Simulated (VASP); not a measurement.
# Si (I4/mmm) in VASP: notebook

Runs on Si. Level: r2SCAN. Tasks: single point.

Program: VASP 6.6.1. These are calculated values, not measurements. Logs are shortened: lines on timing, memory, paths and dates and some standing lists are left out, and cuts for length are marked.

**1. The cell of the first run**

Symmetry: I4/mmm, No. 139, tetragonal system. Conventional cell: a = 6.850 Å, b = 6.850 Å, c = 3.729 Å, α = 90.00°, β = 90.00°, γ = 90.00°. Within 3.1 Å of Si (site symmetry m2m) lie 4 Si at 2.32 to 2.45 Å.

**2. Single point, r2SCAN (strain +0.030 along x and y, -0.030 along z)**

The input, POSCAR:

```
Si
1.0
   -3.4252076187      3.4252076187      1.8647140902
    3.4252076187     -3.4252076187      1.8647140902
    3.4252076187      3.4252076187     -1.8647140902
Si
4
Direct
    0.1788010600      0.1788010600      0.3576021200
    0.8211989400      0.8211989400      0.6423978800
    0.1788010600      0.8211989400      0.0000000000
    0.8211989400      0.1788010600      0.0000000000
```

The input, INCAR.step1:

```
PREC     = Accurate       # precision mode
ENCUT    = 520            # plane-wave cutoff, eV
ISMEAR   = 0              # smearing method
SIGMA    = 0.03           # smearing width, eV
LREAL    = F              # projectors in reciprocal space
LASPH    = T              # aspherical terms in the spheres
NELM     = 100            # most SCF steps
NBANDS   = 16             # bands
GGA      = PE             # functional
ALGO     = Normal         # electronic algorithm
EDIFF    = 1E-4           # SCF threshold, eV
LWAVE    = T              # write WAVECAR
LCHARG   = F              # write CHGCAR
```

The input, INCAR.step2:

```
PREC     = Accurate       # precision mode
ENCUT    = 520            # plane-wave cutoff, eV
EDIFF    = 1E-7           # SCF threshold, eV
ISMEAR   = 0              # smearing method
SIGMA    = 0.03           # smearing width, eV
LREAL    = F              # projectors in reciprocal space
LASPH    = T              # aspherical terms in the spheres
NELM     = 100            # most SCF steps
ALGO     = Normal         # electronic algorithm
ISIF     = 2              # what is computed and relaxed
LWAVE    = F              # write WAVECAR
LCHARG   = F              # write CHGCAR
METAGGA  = R2SCAN         # meta-GGA
LMIXTAU  = T            
NBANDS   = 16             # bands
ISTART   = 1
```

The input, KPOINTS:

```
Automatic mesh
0
Gamma
  10 10 10
```

Potentials or basis: VASP PAW PBE potentials, release 64 (Si).

Started as:

```sh
$ cat potpaw_PBE.64/Si/POTCAR > POTCAR
$ cp INCAR.step1 INCAR
$ mpirun -np 1 vasp_std > vasp.out
$ cp INCAR.step2 INCAR
$ mpirun -np 1 vasp_std > vasp.out
```

OUTCAR:

```text
PREC = Accurate
   ENCUT = 520
   EDIFF = 1E-7
   ISMEAR = 0
   LREAL = F
   LASPH = T
   NELM = 100
   ISIF = 2
   METAGGA = R2SCAN
   ISTART = 1

 ion  position               nearest neighbor table
   1  0.179  0.179  0.358-   2 2.32   2 2.32   3 2.45   4 2.45
   2  0.821  0.821  0.642-   1 2.32   1 2.32   4 2.45   3 2.45
   3  0.179  0.821  0.000-   4 2.32   4 2.32   2 2.45   1 2.45
   4  0.821  0.179  0.000-   3 2.32   3 2.32   2 2.45   1 2.45

  LATTYP: Found a body centered tetragonal cell.
 ALAT       =     6.8504152374
 C/A-ratio  =     0.5444090688

  Lattice vectors:

 A1 = (  -3.4252076187,   3.4252076187,   1.8647140902)
 A2 = (   3.4252076187,  -3.4252076187,   1.8647140902)
 A3 = (   3.4252076187,   3.4252076187,  -1.8647140902)

Analysis of symmetry for initial positions (statically):
=====================================================================
 Subroutine PRICEL returns:
 Original cell was already a primitive cell.

 Routine SETGRP: Setting up the symmetry group for a
 body centered tetragonal supercell.

 Subroutine GETGRP returns: Found 16 space group operations
 (whereof 16 operations were pure point group operations)
 out of a pool of 16 trial point group operations.

The static configuration has the point symmetry D_4h.

Analysis of symmetry for dynamics (positions and initial velocities):
=====================================================================
 Subroutine PRICEL returns:
 Original cell was already a primitive cell.

 Routine SETGRP: Setting up the symmetry group for a
 body centered tetragonal supercell.

 Subroutine GETGRP returns: Found 16 space group operations
 (whereof 16 operations were pure point group operations)
 out of a pool of 16 trial point group operations.

The dynamic configuration has the point symmetry D_4h.

 Subroutine INISYM returns: Found 16 space group operations
 (whereof 16 operations are pure point group operations),
 and found     1 'primitive' translations

----------------------------------------------------------------------------------------

                                     Primitive cell

  volume of cell :      87.5077

  direct lattice vectors                    reciprocal lattice vectors
    -3.425207619  3.425207619  1.864714090     0.000000000  0.145976553  0.268137621
     3.425207619 -3.425207619  1.864714090     0.145976553  0.000000000  0.268137621
     3.425207619  3.425207619 -1.864714090     0.145976553  0.145976553  0.000000000

  length of vectors
     5.190496421  5.190496421  5.190496421     0.305298113  0.305298113  0.206442020

  position of ions in fractional coordinates (direct lattice)
     0.178801060  0.178801060  0.357602120
     0.821198940  0.821198940  0.642397880
     0.178801060  0.821198940  0.000000000
     0.821198940  0.178801060  0.000000000

  ion indices of the primitive-cell ions
   primitive index   ion index
                 1           1
                 2           2
                 3           3
                 4           4

----------------------------------------------------------------------------------------

 KPOINTS: Automatic mesh

Automatic generation of k-mesh.
 Grid dimensions read from file:
 generate k-points for:   10   10   10

 Generating k-lattice:

  Cartesian coordinates                     Fractional coordinates (reciprocal lattice)
     0.000000000  0.014597655  0.026813762     0.100000000  0.000000000  0.000000000
     0.014597655  0.000000000  0.026813762     0.000000000  0.100000000  0.000000000
     0.014597655  0.014597655  0.000000000     0.000000000  0.000000000  0.100000000

  Length of vectors
     0.030529811  0.030529811  0.020644202

  Shift w.r.t. Gamma in fractional coordinates (k-lattice)
     0.000000000  0.000000000  0.000000000

 Subroutine IBZKPT returns following result:
 ===========================================

 Found    102 irreducible k-points:

 Following reciprocal coordinates:
            Coordinates               Weight
  0.000000  0.000000  0.000000      1.000000
  0.100000  0.000000  0.000000      8.000000
  0.200000  0.000000  0.000000      8.000000
  0.300000  0.000000 -0.000000      8.000000
  0.400000  0.000000 -0.000000      8.000000
  0.500000  0.000000 -0.000000      4.000000
[... 16 lines left out ...]
  0.300000  0.300000  0.000000      8.000000
  0.400000  0.300000 -0.000000     16.000000
 [... further k-points ...]
   k-points           NKPTS =    102   k-points in BZ     NKDIM =    102   number of bands    NBANDS=     16
   number of dos      NEDOS =    301   number of ions     NIONS =      4
   total plane-waves  NPLWV =  64000
   dimension x,y,z NGX =    40 NGY =   40 NGZ =   40
   dimension x,y,z NGXF=    80 NGYF=   80 NGZF=   80
   ions per type =               4
   NGX,Y,Z   is equivalent  to a cutoff of  12.81, 12.81, 12.81 a.u.
   NGXF,Y,Z  is equivalent  to a cutoff of  25.62, 25.62, 25.62 a.u.
 SYSTEM =  unknown system
   PREC   = accura    normal or accurate (medium, high low for compatibility)
   ISTART =      1    job   : 0-new  1-cont  2-samecut
   ICHARG =      0    charge: 1-file 2-atom 10-const
   ISPIN  =      1    spin polarized calculation?
   LNONCOLLINEAR =      F non collinear calculations
   LSORBIT =      F    spin-orbit coupling
   LASPH  =      T    aspherical Exc in radial PAW
   ENCUT  =  520.0 eV  38.22 Ry    6.18 a.u.   9.65  9.65  9.65*2*pi/ulx,y,z
   NELM   =    100;   NELMIN=  2; NELMDL=  0     # of ELM steps
   EDIFF  = 0.1E-06   stopping-criterion for ELM
   LREAL  =      F    real-space projection
   EDIFFG = 0.1E-05   stopping-criterion for IOM
   NSW    =      0    number of steps for IOM
   IBRION =     -1    ionic relax: 0-MD 1-quasi-New 2-CG
   NFREE  =      0    steps in history (QN), initial steepest desc. (CG)
   ISIF   =      2    stress and relaxation
   ISYM   =      2    0-nonsym 1-usesym 2-fastsym
   POTIM  = 0.5000    time-step for ionic-motion
   TEBEG  =    0.0;   TEEND  =   0.0 temperature during run
   PSTRESS=    0.0 pullay stress
   NELECT =      16.0000    total number of electrons
   NUPDOWN=      -1.0000    fix difference up-down
   EMIN   =  10.00;   EMAX   =-10.00  energy-range for DOS
   EFERMI =   0.00;   METHOD = LEGACY
   ISMEAR =     0;   SIGMA  =   0.03  broadening in eV -4-tet -1-fermi 0-gaus
   EFERMI_NEDOS =   21; number of points for ismear=-14 and -15
   IALGO  =     38    algorithm
   IMIX   =      4    mixing-type and parameters
     AMIX     =   0.40;   BMIX     =  1.00
     AMIX_MAG =   1.60;   BMIX_MAG =  1.00
  volume/ion in A,a.u.               =      21.88       147.63
  Fermi-wavevector in a.u.,A,eV,Ry     =   0.929179  1.755894 11.746916  0.863374
  Thomas-Fermi vector in A             =   2.055434
   LORBIT       =      0    0 simple, 1 ext, 2 COOP (PROOUT), +10 PAW based schemes
   METAGGA = R2SCAN    functional components
   LHFCALC =     F    Hartree Fock is set to
   AEXX    =    0.0000 exact exchange contribution
   IVDW    =     0    specifies the selected vdW correction
   LEPSILON=     F    determine dielectric tensor
   LRPA    =     F    only Hartree local field effects (RPA)
 non-spin polarized calculation
 Gauss-broadening in eV      SIGMA  =   0.03
  energy-cutoff  :      520.00
  volume of cell :       87.51
 maximum number of plane-waves:      2395
   NGX = 19   NGY = 19   NGZ = 19

 number of electron      16.0000000 magnetization

 Free energy of the ion-electron system (eV)
  ---------------------------------------------------
  ext. energy  EPLUGINS =         0.00000000
  ---------------------------------------------------
  free energy    TOTEN  =       -34.49757189 eV

  energy without entropy =      -34.49757189  energy(sigma->0) =      -34.49757189

 E-fermi :   5.1186     XC(G=0):  -9.4177

 val. band max:        4.9873408041   @ k =   0.5000   0.5000   0.5000
 cond. band min:       5.5543960308   @ k =   0.3000   0.2000   0.2000
 fundamental gap:      0.5670552267
 Fermi energy:         5.1186419018

 k-point     1 :       0.0000    0.0000    0.0000
  band No.  band energies     occupation
      1      -7.3402      2.00000
      2      -3.4498      2.00000
      3      -0.6727      2.00000
      4      -0.6727      2.00000
      5       1.2696      2.00000
      6       3.8420      2.00000
[... 8 lines left out ...]
     15      11.4783      0.00000
     16      12.6790      0.00000

 k-point     2 :       0.1000    0.0000    0.0000
  band No.  band energies     occupation
      1      -7.2177      2.00000
      2      -3.4394      2.00000
      3      -0.7836      2.00000
      4      -0.5090      2.00000
      5       1.3664      2.00000
      6       3.1483      2.00000
[... 8 lines left out ...]
     15      10.8145      0.00000
     16      13.3641      0.00000

 k-point     3 :       0.2000    0.0000    0.0000
  band No.  band energies     occupation
      1      -6.8555      2.00000
      2      -3.3704      2.00000
      3      -1.1256      2.00000
      4      -0.2018      2.00000
      5       1.5299      2.00000
      6       1.9439      2.00000
[... 8 lines left out ...]
     15      10.7651      0.00000
     16      12.1879      0.00000

 k-point     4 :       0.3000    0.0000   -0.0000
  band No.  band energies     occupation
      1      -6.2753      2.00000
      2      -3.1828      2.00000
      3      -1.8032      2.00000
      4      -0.3763      2.00000
      5       1.0377      2.00000
      6       1.6336      2.00000
[... 8 lines left out ...]
     15      12.2916      0.00000
     16      12.3846      0.00000

 k-point     5 :       0.4000    0.0000   -0.0000
  band No.  band energies     occupation
      1      -5.5516      2.00000
      2      -2.8735      2.00000
      3      -2.7487      2.00000
      4      -1.0312      2.00000
      5       0.6891      2.00000
      6       1.6032      2.00000
[... 8 lines left out ...]
     15      11.0501      0.00000
     16      13.4774      0.00000

 k-point     6 :       0.5000    0.0000   -0.0000
  band No.  band energies     occupation
      1      -5.0755      2.00000
      2      -3.3352      2.00000
      3      -2.6502      2.00000
      4      -1.4157      2.00000
      5       0.6203      2.00000
      6       1.5756      2.00000
[... 8 lines left out ...]
     15      10.9589      0.00000
     16      13.1453      0.00000
[... 267 lines left out ...]
 k-point    21 :      -0.3000    0.2000    0.0000
  band No.  band energies     occupation
      1      -6.9009      2.00000
      2      -4.2987      2.00000
      3      -0.9878      2.00000
      4      -0.0427      2.00000
      5       2.3265      2.00000
      6       2.8431      2.00000
[... 8 lines left out ...]
     15      11.6613      0.00000
     16      11.9751      0.00000

 k-point    22 :      -0.2000    0.2000    0.0000
  band No.  band energies     occupation
      1      -7.1260      2.00000
      2      -4.1069      2.00000
      3      -0.6734      2.00000
      4      -0.4989      2.00000
      5       2.0987      2.00000
      6       3.4695      2.00000
[... 8 lines left out ...]
     15      11.8929      0.00000
     16      13.3466      0.00000

 k-point    23 :       0.3000    0.3000    0.0000
  band No.  band energies     occupation
      1      -5.0277      2.00000
      2      -3.8467      2.00000
      3      -2.8862      2.00000
      4      -0.7979      2.00000
      5       0.4697      2.00000
      6       2.2723      2.00000
[... 8 lines left out ...]
     15      11.4999      0.00000
     16      13.3820      0.00000

 k-point    24 :       0.4000    0.3000   -0.0000
  band No.  band energies     occupation
      1      -5.5343      2.00000
      2      -4.4972      2.00000
      3      -2.1418      2.00000
      4      -0.0303      2.00000
      5       0.7621      2.00000
      6       2.0517      2.00000
[... 8 lines left out ...]
     15      11.8132      0.00000
     16      12.6866      0.00000

 [... further k-points ...]
[... 5 lines left out ...]
  --------------------------------------------------------------------------------------
  -------------------------------------------------------------------------------------
  Total       -3.0214706     -3.0214706      2.7150800      0.0000000      0.0000000     -0.0000000
  in kB      -55.3200933    -55.3200933     49.7103901      0.0000000      0.0000000     -0.0000000
  external PRESSURE =     -20.3099322 kB  Pullay stress =       0.0000000 kB

 VOLUME and BASIS-vectors are now :
 -----------------------------------------------------------------------------
  energy-cutoff  :      520.00
  volume of cell :       87.51
      direct lattice vectors                 reciprocal lattice vectors
    -3.425207619  3.425207619  1.864714090     0.000000000  0.145976553  0.268137621
     3.425207619 -3.425207619  1.864714090     0.145976553  0.000000000  0.268137621
     3.425207619  3.425207619 -1.864714090     0.145976553  0.145976553  0.000000000

 POSITION                                       TOTAL-FORCE (eV/Angst)
 -----------------------------------------------------------------------------------
      1.22486      1.22486     -0.00000        -0.420038     -0.420038     -0.000000
      2.20035      2.20035      1.86471         0.420038      0.420038      0.000000
      2.20035     -2.20035      1.86471         0.420038     -0.420038     -0.000000
     -2.20035      2.20035      1.86471        -0.420038      0.420038     -0.000000
 -----------------------------------------------------------------------------------
    total drift:                               -0.000000     -0.000000      0.000000

  FREE ENERGIE OF THE ION-ELECTRON SYSTEM (eV)
  ---------------------------------------------------
  free  energy   TOTEN  =       -34.4975718944 eV

  energy  without entropy=      -34.4975718944  energy(sigma->0) =      -34.49757189
```

Wall time 17 min (1 thread of Intel Xeon 8259CL, shared host); peak memory 0.31 GiB.

Results:

```
Free energy            : -34.4976 eV
Pressure               : -2.0 GPa
Largest force          : 0.594 eV/Å
Band gap on the k mesh : 0.57 eV (least direct gap 1.36 eV)
```

Forces in eV/Å, atoms in the order of the input:
```
Si  -0.420 -0.420  0.000
Si   0.420  0.420  0.000
Si   0.420 -0.420  0.000
Si  -0.420  0.420  0.000
```

Caveat: the cell differs from its parent crystal (strain +0.030 along x and y, -0.030 along z); the PAW data sets were made with another functional, which shifts forces and pressure a little.

**3. Single point, r2SCAN (strain +0.015 along x and y, +0.000 along z)**

The input, POSCAR:

```
Si
1.0
   -3.3753259543      3.3753259543      1.9223856600
    3.3753259543     -3.3753259543      1.9223856600
    3.3753259543      3.3753259543     -1.9223856600
Si
4
Direct
    0.1788010600      0.1788010600      0.3576021200
    0.8211989400      0.8211989400      0.6423978800
    0.1788010600      0.8211989400      0.0000000000
    0.8211989400      0.1788010600      0.0000000000
```

The input, INCAR.step1:

```
SYSTEM = Si
PREC     = Accurate       ! precision mode
ENCUT    = 520            ! plane-wave cutoff, eV
ISMEAR   = 0              ! smearing method
SIGMA    = 0.03           ! smearing width, eV
LREAL    = .False.        ! projectors in reciprocal space
LASPH    = .True.         ! aspherical terms in the spheres
NELM     = 80             ! most SCF steps
NBANDS   = 16             ! bands
GGA      = PE             ! functional
ALGO     = Normal         ! electronic algorithm
EDIFF    = 1E-4           ! SCF threshold, eV
LWAVE    = .True.         ! write WAVECAR
LCHARG   = .False.        ! write CHGCAR
```

The input, INCAR.step2:

```
SYSTEM = Si
PREC     = Accurate       ! precision mode
ENCUT    = 520            ! plane-wave cutoff, eV
EDIFF    = 1E-6           ! SCF threshold, eV
ISMEAR   = 0              ! smearing method
SIGMA    = 0.03           ! smearing width, eV
LREAL    = .False.        ! projectors in reciprocal space
LASPH    = .True.         ! aspherical terms in the spheres
NELM     = 80             ! most SCF steps
ALGO     = Normal         ! electronic algorithm
ISIF     = 2              ! what is computed and relaxed
LWAVE    = .False.        ! write WAVECAR
LCHARG   = .False.        ! write CHGCAR
METAGGA  = R2SCAN         ! meta-GGA
LMIXTAU  = .True.       
NBANDS   = 16             ! bands
ISTART   = 1
```

The input, KPOINTS:

```
Automatic mesh
0
Gamma
  10 10 10
  0 0 0
```

Potentials or basis: VASP PAW PBE potentials, release 64 (Si).

Started as:

```sh
$ cat potpaw_PBE.64/Si/POTCAR > POTCAR
$ cp INCAR.step1 INCAR
$ mpirun -np 1 vasp_std > vasp.out
$ cp INCAR.step2 INCAR
$ mpirun -np 1 vasp_std > vasp.out
```

It took 14 min on 1 thread of Intel Xeon 8259CL, shared host; peak memory 0.31 GiB.

Results (log left out):

| Property | Result |
| --- | --- |
| Free energy | -34.6018 eV |
| Pressure | -2.6 GPa |
| Largest force | 0.181 eV/Å |
| Band gap on the k mesh | 0.62 eV (least direct gap 0.80 eV) |

Forces in eV/Å, atoms in the order of the input:
```
Si  -0.128 -0.128  0.000
Si   0.128  0.128  0.000
Si   0.128 -0.128  0.000
Si  -0.128  0.128  0.000
```

Stress tensor (GPa, compression positive):
```
-3.36  0.00  0.00
 0.00 -3.36  0.00
 0.00  0.00 -0.98
```

Levels at points of the mesh, in eV from the valence-band top:
| k point | band 4 | band 5 | band 6 | band 7 | band 8 | band 9 | band 10 | band 11 | band 12 | band 13 |
| --- | --- | --- | --- | --- | --- | --- | --- | --- | --- | --- |
| (0.00, 0.00, 0.00) | -5.70 | -3.78 | -1.45 | -1.45 | -0.51 | 1.76 | 1.76 | 1.77 | 2.63 | 2.63 |
| (0.50, 0.00, 0.00) | -6.33 | -4.41 | -3.48 | -2.38 | -1.50 | 1.09 | 2.60 | 3.31 | 3.80 | 4.39 |
| (0.50, 0.50, 0.00) | -5.05 | -2.88 | -1.94 | -1.93 | -1.57 | 2.03 | 2.17 | 2.30 | 4.24 | 4.69 |
| (0.50, 0.50, 0.50) | -5.03 | -2.88 | -0.19 | 0.00 | 0.00 | 0.80 | 3.49 | 3.58 | 4.21 | 4.86 |

Caveat: the cell differs from its parent crystal (strain +0.015 along x and y, +0.000 along z); the PAW data sets were made with another functional, which shifts forces and pressure a little. A k mesh can miss the band edges.

(Continued in part 2 of 2.)
